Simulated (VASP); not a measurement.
# Zn (P6/mmm) in VASP: single point with PBEsol

Aim: the single point of Zn with PBEsol.

Program: VASP 6.6.1. These are calculated values, not measurements. Logs are shortened: lines on timing, memory, paths and dates and some standing lists are left out, and cuts for length are marked.

## (1) The cell of the first run

Symmetry: P6/mmm, No. 191, hexagonal system. The conventional cell has a = 3.863 Å, b = 3.863 Å, c = 2.349 Å, α = 90.00°, β = 90.00°, γ = 120.00°. Zn (site symmetry 6/mmm) has 14 Zn at 2.35 to 2.52 Å within 3.1 Å. Within 2.9 Å of Zn (site symmetry -6m2) lie 11 Zn at 2.23 to 2.52 Å.

This isn't the form of Zn at room conditions, which is hcp.

## (2) Single point, PBEsol

Input file INCAR:

```
PREC = Accurate
ENCUT = 500
EDIFF = 1E-6
ISMEAR = -1
SIGMA = 0.1
LREAL = F
LASPH = T
NELM = 120
ALGO = Normal
ISIF = 2
LWAVE = F
LCHARG = T
GGA = PS
LELF = T
LVHAR = T
NBANDS = 25
GGA_COMPAT = F
```

Input file KPOINTS:

```
Automatic mesh
0
Gamma
  10 10 13
```

Input file POSCAR:

```
Zn
1.0
    3.8629431954     -0.0000000001      0.0000000000
   -1.9314715977      3.3454069406      0.0000000000
    0.0000000000      0.0000000000      2.3492759999
Zn
3
Direct
    0.0000000000      0.0000000000      0.0000000000
    0.3333333333      0.6666666667      0.5000000000
    0.6666666667      0.3333333333      0.5000000000
```

Potentials or basis: VASP PAW PBE potentials, release 64 (Zn).

Command:

```bash
$ cat potpaw_PBE.64/Zn/POTCAR > POTCAR
$ mpirun -np 1 vasp_std > vasp.out
```

OUTCAR:

```text
PREC = Accurate
   ENCUT = 500
   EDIFF = 1E-6
   ISMEAR = -1
   LREAL = F
   LASPH = T
   NELM = 120
   ISIF = 2
   GGA = PS

 ion  position               nearest neighbor table
   1  0.000  0.000  0.000-   2 2.52   3 2.52   2 2.52   3 2.52   3 2.52   3 2.52   2 2.52   2 2.52
                             3 2.52   3 2.52   2 2.52   2 2.52
   2  0.333  0.667  0.500-   3 2.23   3 2.23   3 2.23   1 2.52   1 2.52   1 2.52   1 2.52   1 2.52
                             1 2.52
   3  0.667  0.333  0.500-   2 2.23   2 2.23   2 2.23   1 2.52   1 2.52   1 2.52   1 2.52   1 2.52
                             1 2.52

  LATTYP: Found a hexagonal cell.
 ALAT       =     3.8629431954
 C/A-ratio  =     0.6081570142

  Lattice vectors:

 A1 = (   3.8629431954,  -0.0000000001,   0.0000000000)
 A2 = (  -1.9314715977,   3.3454069406,   0.0000000000)
 A3 = (   0.0000000000,   0.0000000000,   2.3492759999)

Analysis of symmetry for initial positions (statically):
=====================================================================
 Subroutine PRICEL returns:
 Original cell was already a primitive cell.

 Routine SETGRP: Setting up the symmetry group for a
 hexagonal supercell.

 Subroutine GETGRP returns: Found 24 space group operations
 (whereof 24 operations were pure point group operations)
 out of a pool of 24 trial point group operations.

The static configuration has the point symmetry D_6h.

Analysis of symmetry for dynamics (positions and initial velocities):
=====================================================================
 Subroutine PRICEL returns:
 Original cell was already a primitive cell.

 Routine SETGRP: Setting up the symmetry group for a
 hexagonal supercell.

 Subroutine GETGRP returns: Found 24 space group operations
 (whereof 24 operations were pure point group operations)
 out of a pool of 24 trial point group operations.

The dynamic configuration has the point symmetry D_6h.

 Subroutine INISYM returns: Found 24 space group operations
 (whereof 24 operations are pure point group operations),
 and found     1 'primitive' translations

----------------------------------------------------------------------------------------

                                     Primitive cell
[... 86 lines left out ...]
   ICHARG =      2    charge: 1-file 2-atom 10-const
   ISPIN  =      1    spin polarized calculation?
   LNONCOLLINEAR =      F non collinear calculations
   LSORBIT =      F    spin-orbit coupling
   LASPH  =      T    aspherical Exc in radial PAW
   ENCUT  =  500.0 eV  36.75 Ry    6.06 a.u.   7.04  7.04  4.28*2*pi/ulx,y,z
   NELM   =    120;   NELMIN=  2; NELMDL= -5     # of ELM steps
   EDIFF  = 0.1E-05   stopping-criterion for ELM
   LREAL  =      F    real-space projection
   EDIFFG = 0.1E-04   stopping-criterion for IOM
   NSW    =      0    number of steps for IOM
   IBRION =     -1    ionic relax: 0-MD 1-quasi-New 2-CG
   NFREE  =      0    steps in history (QN), initial steepest desc. (CG)
   ISIF   =      2    stress and relaxation
   ISYM   =      2    0-nonsym 1-usesym 2-fastsym
   POTIM  = 0.5000    time-step for ionic-motion
   TEBEG  =    0.0;   TEEND  =   0.0 temperature during run
   PSTRESS=    0.0 pullay stress
   NELECT =      36.0000    total number of electrons
   NUPDOWN=      -1.0000    fix difference up-down
   EMIN   =  10.00;   EMAX   =-10.00  energy-range for DOS
   EFERMI =   0.00;   METHOD = LEGACY
   ISMEAR =    -1;   SIGMA  =   0.10  broadening in eV -4-tet -1-fermi 0-gaus
   EFERMI_NEDOS =   21; number of points for ismear=-14 and -15
   IALGO  =     38    algorithm
   IMIX   =      4    mixing-type and parameters
     AMIX     =   0.40;   BMIX     =  1.00
     AMIX_MAG =   1.60;   BMIX_MAG =  1.00
  volume/ion in A,a.u.               =      10.12        68.29
  Fermi-wavevector in a.u.,A,eV,Ry     =   1.732774  3.274468 40.851565  3.002505
  Thomas-Fermi vector in A             =   2.806886
   LORBIT       =      0    0 simple, 1 ext, 2 COOP (PROOUT), +10 PAW based schemes
   GGA     = PS    functional components
   LHFCALC =     F    Hartree Fock is set to
   AEXX    =    0.0000 exact exchange contribution
   IVDW    =     0    specifies the selected vdW correction
   LEPSILON=     F    determine dielectric tensor
   LRPA    =     F    only Hartree local field effects (RPA)
 non-spin polarized calculation
  energy-cutoff  :      500.00
  volume of cell :       30.36
 maximum number of plane-waves:       782
   NGX = 15   NGY = 15   NGZ =  9

 number of electron      35.9999989 magnetization

 Free energy of the ion-electron system (eV)
  ---------------------------------------------------
  ext. energy  EPLUGINS =         0.00000000
  ---------------------------------------------------
  free energy    TOTEN  =        -2.26966543 eV

  energy without entropy =       -2.25048281  energy(sigma->0) =       -2.26007412

 E-fermi :   7.1948     XC(G=0): -14.0370

 val. band max:        7.1789869138   @ k =   0.2000   0.0000   0.3846
 cond. band min:       7.2190845833   @ k =   0.3000   0.0000   0.1538
 fundamental gap:      0.0400976695
 Fermi energy:         7.1947668371

 k-point     1 :       0.0000    0.0000    0.0000
  band No.  band energies     occupation
      1      -7.7291      2.00000
      2      -4.0561      2.00000
      3      -3.0198      2.00000
      4      -3.0198      2.00000
      5      -3.0073      2.00000
      6      -2.9252      2.00000
[... 661 lines left out ...]
     24      21.2142      0.00000
     25      21.6178      0.00000

 [... further k-points ...]

------------------------ aborting loop because EDIFF is reached ----------------------------------------

  FORCE on cell =-STRESS in cart. coord.  units (eV):
  Direction    XX          YY          ZZ          XY          YZ          ZX
  --------------------------------------------------------------------------------------
  -------------------------------------------------------------------------------------
  Total       14.3355613     14.3355613     14.3019075     -0.0000000      0.0000000      0.0000000
  in kB      756.5261908    756.5261908    754.7501861     -0.0000000      0.0000000      0.0000000
  external PRESSURE =     755.9341892 kB  Pullay stress =       0.0000000 kB

 VOLUME and BASIS-vectors are now :
 -----------------------------------------------------------------------------
  energy-cutoff  :      500.00
  volume of cell :       30.36
      direct lattice vectors                 reciprocal lattice vectors
     3.862943195 -0.000000000  0.000000000     0.258869973  0.149458648  0.000000000
    -1.931471598  3.345406941  0.000000000     0.000000000  0.298917297  0.000000000
     0.000000000  0.000000000  2.349276000     0.000000000  0.000000000  0.425663055

 POSITION                                       TOTAL-FORCE (eV/Angst)
 -----------------------------------------------------------------------------------
      0.00000      0.00000      0.00000        -0.000000      0.000000      0.000000
     -0.00000      2.23027      1.17464         0.000000      0.000000      0.000000
      1.93147      1.11514      1.17464        -0.000000      0.000000      0.000000
 -----------------------------------------------------------------------------------
    total drift:                                0.000000      0.000000     -0.000000

  FREE ENERGIE OF THE ION-ELECTRON SYSTEM (eV)
  ---------------------------------------------------
  free  energy   TOTEN  =        -2.2696654288 eV

  energy  without entropy=       -2.2504828134  energy(sigma->0) =       -2.26007412
```

OSZICAR:

```text
N       E                     dE             d eps       ncg     rms          rms(c)
DAV:   1     0.184465257870E+03    0.18447E+03   -0.17627E+04  5428   0.251E+03
DAV:   2     0.629531610349E+01   -0.17817E+03   -0.17237E+03  4925   0.357E+02
DAV:   3    -0.306957382192E+01   -0.93649E+01   -0.92950E+01  5253   0.944E+01
DAV:   4    -0.313880689305E+01   -0.69233E-01   -0.69207E-01  5682   0.879E+00
DAV:   5    -0.313887486481E+01   -0.67972E-04   -0.67971E-04  5556   0.247E-01    0.141E+01
DAV:   6    -0.236511237712E+01    0.77376E+00   -0.23717E+00  5504   0.341E+01    0.851E+00
DAV:   7    -0.229335316004E+01    0.71759E-01   -0.11432E-01  5565   0.612E+00    0.387E+00
DAV:   8    -0.226984842269E+01    0.23505E-01   -0.80810E-03  5807   0.432E+00    0.131E-01
DAV:   9    -0.226965699869E+01    0.19142E-03   -0.18724E-03  7635   0.176E+00    0.483E-02
DAV:  10    -0.226966718252E+01   -0.10184E-04   -0.34444E-04  8001   0.510E-01    0.197E-02
DAV:  11    -0.226966575900E+01    0.14235E-05   -0.98165E-05  6091   0.331E-01    0.859E-03
DAV:  12    -0.226966542884E+01    0.33016E-06   -0.77309E-06  5327   0.977E-02
   1 F= -.22696654E+01 E0= -.22600741E+01  d E =-.191826E-01
```

Wall time 2.1 min (1 thread of Intel Xeon 8481C, shared host); peak memory 0.17 GiB.

What came out:

```yaml
Free_energy: -2.2697 eV
Pressure: 75.6 GPa
Band_gap_on_the_k_mesh: zero (bands 18 and 19 overlap by 5.48 eV)
```

Stress tensor (GPa, compression positive):
```
75.65  0.00  0.00
 0.00 75.65  0.00
 0.00  0.00 75.48
```

Caveat: the cell stands under pressure; the PAW data sets were made with another functional, which shifts forces and pressure a little.

The gap in the log of VASP goes by the Fermi energy; the results here count the filled bands.